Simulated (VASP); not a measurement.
# WS2 (g.a) in VASP: single point with PBEsol+D3(BJ)

Aim: the single point of WS2 (g.a) with PBEsol+D3(BJ).

Everything below comes from runs of VASP 6.6.1. Logs are shortened: lines on timing, memory, paths and dates and some standing lists are left out, and cuts for length are marked.

### 1 The cell of the first run

The cell holds a slab with vacuum, 3 atoms: a = 3.153 Å, b = 3.153 Å, c = 24.540 Å, α = 90.00°, β = 90.00°, γ = 120.00°.

### 2 Single point, PBEsol+D3(BJ)

INCAR reads:

```
PREC = Accurate
ENCUT = 400
EDIFF = 1E-6
ISMEAR = 0
SIGMA = 0.04
LREAL = False
LASPH = True
NELM = 120
ALGO = Normal
ISIF = 2
LWAVE = False
LCHARG = False
LDIPOL = True
IDIPOL = 3
DIPOL = 0.5 0.5 0.378
GGA = PS
IVDW = 12
NBANDS = 20
GGA_COMPAT = False
NELMDL = -8
```

KPOINTS reads:

```
Automatic mesh
0
Gamma
  12 12 1
```

POSCAR reads:

```
WS2
1.0
    3.1525919908      0.0000000000      0.0000000000
   -1.5762959954      2.7302247519      0.0000000000
    0.0000000000      0.0000000000     24.5400000000
S W
2 1
Direct
    0.6666666667      0.3333333333      0.3147137256
    0.6666666667      0.3333333333      0.4418853251
    0.3333333333      0.6666666667      0.3783157515
```

Potentials or basis: VASP PAW PBE potentials, release 64 (S, W_sv).

Command:

```sh
cat potpaw_PBE.64/S/POTCAR potpaw_PBE.64/W_sv/POTCAR > POTCAR
mpirun -np 1 vasp_std > vasp.out
```

OUTCAR:

```text
PREC = Accurate
   ENCUT = 400
   EDIFF = 1E-6
   ISMEAR = 0
   LREAL = False
   LASPH = True
   NELM = 120
   ISIF = 2
   GGA = PS
   IVDW = 12
   NELMDL = -8
 IVDW          = 12

 ion  position               nearest neighbor table
   1  0.667  0.333  0.315-   3 2.40   3 2.40   3 2.40
   2  0.667  0.333  0.442-   3 2.40   3 2.40   3 2.40
   3  0.333  0.667  0.378-   2 2.40   2 2.40   2 2.40   1 2.40   1 2.40   1 2.40

  LATTYP: Found a hexagonal cell.
 ALAT       =     3.1525919908
 C/A-ratio  =     7.7840710348

  Lattice vectors:

 A1 = (   3.1525919908,   0.0000000000,   0.0000000000)
 A2 = (  -1.5762959954,   2.7302247519,   0.0000000000)
 A3 = (   0.0000000000,   0.0000000000,  24.5400000000)

Analysis of symmetry for initial positions (statically):
=====================================================================
 Subroutine PRICEL returns:
 Original cell was already a primitive cell.

 Routine SETGRP: Setting up the symmetry group for a
 hexagonal supercell.

 Subroutine GETGRP returns: Found  6 space group operations
 (whereof  6 operations were pure point group operations)
 out of a pool of 24 trial point group operations.

The static configuration has the point symmetry C_3v.

Analysis of symmetry for dynamics (positions and initial velocities):
=====================================================================
 Subroutine PRICEL returns:
 Original cell was already a primitive cell.

 Routine SETGRP: Setting up the symmetry group for a
 hexagonal supercell.

 Subroutine GETGRP returns: Found  6 space group operations
 (whereof  6 operations were pure point group operations)
 out of a pool of 24 trial point group operations.

The dynamic configuration has the point symmetry C_3v.

 Subroutine INISYM returns: Found  6 space group operations
 (whereof  6 operations are pure point group operations),
 and found     1 'primitive' translations

----------------------------------------------------------------------------------------

                                     Primitive cell

  volume of cell :     211.2228

  direct lattice vectors                    reciprocal lattice vectors
     3.152591991  0.000000000  0.000000000     0.317199309  0.183135106  0.000000000
    -1.576295995  2.730224752  0.000000000     0.000000000  0.366270212  0.000000000
     0.000000000  0.000000000 24.540000000     0.000000000  0.000000000  0.040749796

  length of vectors
     3.152591991  3.152591991 24.540000000     0.366270212  0.366270212  0.040749796

  position of ions in fractional coordinates (direct lattice)
     0.666666667  0.333333333  0.314713726
     0.666666667  0.333333333  0.441885325
     0.333333333  0.666666667  0.378315751

  ion indices of the primitive-cell ions
   primitive index   ion index
                 1           1
                 2           2
                 3           3

----------------------------------------------------------------------------------------

 KPOINTS: Automatic mesh

Automatic generation of k-mesh.
 Grid dimensions read from file:
 generate k-points for:   12   12    1

 Generating k-lattice:

  Cartesian coordinates                     Fractional coordinates (reciprocal lattice)
     0.026433276  0.015261259  0.000000000     0.083333333  0.000000000  0.000000000
     0.000000000  0.030522518  0.000000000     0.000000000  0.083333333  0.000000000
     0.000000000  0.000000000  0.040749796     0.000000000  0.000000000  1.000000000

  Length of vectors
     0.030522518  0.030522518  0.040749796

  Shift w.r.t. Gamma in fractional coordinates (k-lattice)
     0.000000000  0.000000000  0.000000000

 Subroutine IBZKPT returns following result:
 ===========================================

 Found     19 irreducible k-points:

 Following reciprocal coordinates:
            Coordinates               Weight
  0.000000  0.000000  0.000000      1.000000
  0.083333  0.000000  0.000000      6.000000
  0.166667  0.000000  0.000000      6.000000
  0.250000  0.000000  0.000000      6.000000
  0.333333  0.000000  0.000000      6.000000
  0.416667  0.000000  0.000000      6.000000
[... 11 lines left out ...]
  0.333333  0.250000  0.000000     12.000000
  0.333333  0.333333  0.000000      2.000000
   k-points           NKPTS =     19   k-points in BZ     NKDIM =     19   number of bands    NBANDS=     20
   number of dos      NEDOS =    301   number of ions     NIONS =      3
   total plane-waves  NPLWV =  92160
   dimension x,y,z NGX =    24 NGY =   24 NGZ =  160
   dimension x,y,z NGXF=    48 NGYF=   48 NGZF=  320
   ions per type =               2   1
   NGX,Y,Z   is equivalent  to a cutoff of  12.66, 12.66, 10.84 a.u.
   NGXF,Y,Z  is equivalent  to a cutoff of  25.31, 25.31, 21.68 a.u.
 SYSTEM =  unknown system
   PREC   = accura    normal or accurate (medium, high low for compatibility)
   ISTART =      0    job   : 0-new  1-cont  2-samecut
   ICHARG =      2    charge: 1-file 2-atom 10-const
   ISPIN  =      1    spin polarized calculation?
   LNONCOLLINEAR =      F non collinear calculations
   LSORBIT =      F    spin-orbit coupling
   LASPH  =      T    aspherical Exc in radial PAW
   ENCUT  =  400.0 eV  29.40 Ry    5.42 a.u.   5.14  5.14 40.02*2*pi/ulx,y,z
   NELM   =    120;   NELMIN=  2; NELMDL= -8     # of ELM steps
   EDIFF  = 0.1E-05   stopping-criterion for ELM
   LREAL  =      F    real-space projection
   EDIFFG = 0.1E-04   stopping-criterion for IOM
   NSW    =      0    number of steps for IOM
   IBRION =     -1    ionic relax: 0-MD 1-quasi-New 2-CG
   NFREE  =      0    steps in history (QN), initial steepest desc. (CG)
   ISIF   =      2    stress and relaxation
   ISYM   =      2    0-nonsym 1-usesym 2-fastsym
   POTIM  = 0.5000    time-step for ionic-motion
   TEBEG  =    0.0;   TEEND  =   0.0 temperature during run
   PSTRESS=    0.0 pullay stress
   NELECT =      26.0000    total number of electrons
   NUPDOWN=      -1.0000    fix difference up-down
   EMIN   =  10.00;   EMAX   =-10.00  energy-range for DOS
   EFERMI =   0.00;   METHOD = LEGACY
   ISMEAR =     0;   SIGMA  =   0.04  broadening in eV -4-tet -1-fermi 0-gaus
   EFERMI_NEDOS =   21; number of points for ismear=-14 and -15
   IALGO  =     38    algorithm
   IMIX   =      4    mixing-type and parameters
     AMIX     =   0.40;   BMIX     =  1.00
     AMIX_MAG =   1.60;   BMIX_MAG =  1.00
  volume/ion in A,a.u.               =      70.41       475.13
  Fermi-wavevector in a.u.,A,eV,Ry     =   0.814365  1.538926  9.023250  0.663190
  Thomas-Fermi vector in A             =   1.924259
   LORBIT       =      0    0 simple, 1 ext, 2 COOP (PROOUT), +10 PAW based schemes
   GGA     = PS    functional components
   LHFCALC =     F    Hartree Fock is set to
   AEXX    =    0.0000 exact exchange contribution
   IVDW    =    12    specifies the selected vdW correction
   LEPSILON=     F    determine dielectric tensor
   LRPA    =     F    only Hartree local field effects (RPA)
 non-spin polarized calculation
 Gauss-broadening in eV      SIGMA  =   0.04
  energy-cutoff  :      400.00
  volume of cell :      211.22
 maximum number of plane-waves:      3862
 NGX is ok and might be reduce to    24
   NGX = 11   NGY = 11   NGZ = 81

 dipolmoment           0.000000      0.000000     -0.000003 electrons x Angstroem

 number of electron      25.9999997 magnetization

 dipolmoment           0.000000      0.000000      0.000028 electrons x Angstroem

 Free energy of the ion-electron system (eV)
  ---------------------------------------------------
  ext. energy  EPLUGINS =         0.00000000
  ---------------------------------------------------
  free energy    TOTEN  =       -25.24686557 eV

  energy without entropy =      -25.24686557  energy(sigma->0) =      -25.24686557

 E-fermi :  -2.3993     XC(G=0):  -3.1918

 val. band max:       -2.5834971072   @ k =   0.3333   0.3333   0.0000
 cond. band min:      -0.6849643487   @ k =   0.3333   0.3333   0.0000
 fundamental gap:      1.8985327585
 Fermi energy:        -2.3993321903

 k-point     1 :       0.0000    0.0000    0.0000
  band No.  band energies     occupation
      1     -76.4879      2.00000
      2     -40.7619      2.00000
      3     -40.5765      2.00000
      4     -40.5765      2.00000
      5     -17.4655      2.00000
      6     -15.7525      2.00000
[... 12 lines left out ...]
     19       2.8583      0.00000
     20       3.0575      0.00000

 k-point     2 :       0.0833    0.0000    0.0000
  band No.  band energies     occupation
      1     -76.4865      2.00000
      2     -40.7573      2.00000
      3     -40.6021      2.00000
      4     -40.5824      2.00000
      5     -17.3451      2.00000
      6     -15.7090      2.00000
[... 12 lines left out ...]
     19       2.9987      0.00000
     20       3.3558      0.00000

 k-point     3 :       0.1667    0.0000    0.0000
  band No.  band energies     occupation
      1     -76.4830      2.00000
      2     -40.7446      2.00000
      3     -40.6716      2.00000
      4     -40.5985      2.00000
      5     -17.0019      2.00000
      6     -15.5854      2.00000
[... 12 lines left out ...]
     19       3.4068      0.00000
     20       3.8643      0.00000

 k-point     4 :       0.2500    0.0000    0.0000
  band No.  band energies     occupation
      1     -76.4781      2.00000
      2     -40.7653      2.00000
      3     -40.7272      2.00000
      4     -40.6206      2.00000
      5     -16.4911      2.00000
      6     -15.4034      2.00000
[... 12 lines left out ...]
     19       4.0378      0.00000
     20       4.5149      0.00000

 k-point     5 :       0.3333    0.0000    0.0000
  band No.  band energies     occupation
      1     -76.4733      2.00000
      2     -40.8575      2.00000
      3     -40.7097      2.00000
      4     -40.6424      2.00000
      5     -15.9108      2.00000
      6     -15.2028      2.00000
[... 12 lines left out ...]
     19       4.6963      0.00000
     20       4.8545      0.00000

 k-point     6 :       0.4167    0.0000    0.0000
  band No.  band energies     occupation
      1     -76.4697      2.00000
      2     -40.9241      2.00000
      3     -40.6969      2.00000
      4     -40.6584      2.00000
      5     -15.4178      2.00000
      6     -15.0409      2.00000
[... 12 lines left out ...]
     19       4.9617      0.00000
     20       5.1551      0.00000

 k-point     7 :       0.5000    0.0000    0.0000
  band No.  band energies     occupation
      1     -76.4684      2.00000
      2     -40.9483      2.00000
      3     -40.6922      2.00000
      4     -40.6642      2.00000
      5     -15.2160      2.00000
      6     -14.9778      2.00000
[... 12 lines left out ...]
     19       5.0723      0.00000
     20       5.3997      0.00000
[... 162 lines left out ...]
 k-point    15 :       0.3333    0.1667    0.0000
  band No.  band energies     occupation
      1     -76.4684      2.00000
      2     -40.9020      2.00000
      3     -40.7125      2.00000
      4     -40.6922      2.00000
      5     -15.2411      2.00000
      6     -14.9560      2.00000
[... 12 lines left out ...]
     19       5.7495      0.00000
     20       5.9534      0.00000

 k-point    16 :       0.4167    0.1667    0.0000
  band No.  band energies     occupation
      1     -76.4673      2.00000
      2     -40.9180      2.00000
      3     -40.7226      2.00000
      4     -40.6882      2.00000
      5     -15.0632      2.00000
      6     -14.8947      2.00000
[... 12 lines left out ...]
     19       6.1381      0.00000
     20       6.7274      0.00000

 k-point    17 :       0.2500    0.2500    0.0000
  band No.  band energies     occupation
      1     -76.4684      2.00000
      2     -40.8800      2.00000
      3     -40.7351      2.00000
      4     -40.6923      2.00000
      5     -15.2492      2.00000
      6     -14.9487      2.00000
[... 12 lines left out ...]
     19       5.5334      0.00000
     20       5.9764      0.00000

 k-point    18 :       0.3333    0.2500    0.0000
  band No.  band energies     occupation
      1     -76.4666      2.00000
      2     -40.8844      2.00000
      3     -40.7725      2.00000
      4     -40.6859      2.00000
      5     -14.9748      2.00000
      6     -14.8434      2.00000
[... 12 lines left out ...]
     19       5.2488      0.00000
     20       6.6079      0.00000

 k-point    19 :       0.3333    0.3333    0.0000
  band No.  band energies     occupation
      1     -76.4660      2.00000
      2     -40.8550      2.00000
      3     -40.8175      2.00000
      4     -40.6835      2.00000
      5     -14.8749      2.00000
      6     -14.7982      2.00000
[... 12 lines left out ...]
     19       4.5932      0.00000
     20       6.7967      0.00000

------------------------ aborting loop because EDIFF is reached ----------------------------------------

 vacuum level on the upper side and lower side of the slab       (xc-potential included)        -0.009        -0.010

 Edisp (eV)   -0.74403

 E8    (eV) :    -0.5014

  FORCE on cell =-STRESS in cart. coord.  units (eV):
  Direction    XX          YY          ZZ          XY          YZ          ZX
  --------------------------------------------------------------------------------------
  -------------------------------------------------------------------------------------
  Total      -0.84164    -0.84164     0.13507    -0.00000     0.00000    -0.00000
  in kB      -6.38402    -6.38402     1.02457    -0.00000     0.00000    -0.00000
  external pressure =       -3.91 kB  Pullay stress =        0.00 kB

 VOLUME and BASIS-vectors are now :
 -----------------------------------------------------------------------------
  energy-cutoff  :      400.00
  volume of cell :      211.22
      direct lattice vectors                 reciprocal lattice vectors
     3.152591991  0.000000000  0.000000000     0.317199309  0.183135106  0.000000000
    -1.576295995  2.730224752  0.000000000     0.000000000  0.366270212  0.000000000
     0.000000000  0.000000000 24.540000000     0.000000000  0.000000000  0.040749796

 POSITION                                       TOTAL-FORCE (eV/Angst)
 -----------------------------------------------------------------------------------
      1.57630      0.91007      7.72307        -0.000000      0.000000     -0.045274
      1.57630      0.91007     10.84387         0.000000      0.000000      0.058758
     -0.00000      1.82015      9.28387         0.000000     -0.000000     -0.013484
 -----------------------------------------------------------------------------------
    total drift:                               -0.000000      0.000000     -0.000058

  FREE ENERGIE OF THE ION-ELECTRON SYSTEM (eV)
  ---------------------------------------------------
  free  energy   TOTEN  =       -25.9908954348 eV

  energy  without entropy=      -25.9908954348  energy(sigma->0) =      -25.99089543

 vacuum level on the upper side and lower side of the slab         3.127         3.127
```

Run time: 1.9 min. Hardware: 1 thread of Intel Xeon 8259CL, shared host; peak memory 0.31 GiB.

Results:

```yaml
Free_energy: -25.9909 eV
Largest_force: 0.059 eV/Å
Band_gap_on_the_k_mesh: 1.90 eV, direct
Dispersion_energy_per_atom: -0.248 eV
```

Forces in eV/Å, atoms in the order of the input:
```
S    0.000  0.000 -0.045
S    0.000  0.000  0.059
W    0.000  0.000 -0.013
```

Levels at points of the mesh, in eV from the valence-band top:
```tsv
k point	band 9	band 10	band 11	band 12	band 13	band 14	band 15	band 16	band 17	band 18
(0.00, 0.00, 0.00)	-2.89	-2.15	-1.60	-1.60	-0.08	2.98	2.98	3.18	3.18	5.11
(0.50, 0.00, 0.00)	-4.51	-3.46	-2.16	-1.21	-0.95	2.98	3.42	4.10	4.88	5.16
```

Caveat: the PAW data sets were made with another functional, which shifts forces and pressure a little; spin-orbit coupling is left out, which moves the levels of the heavy elements.
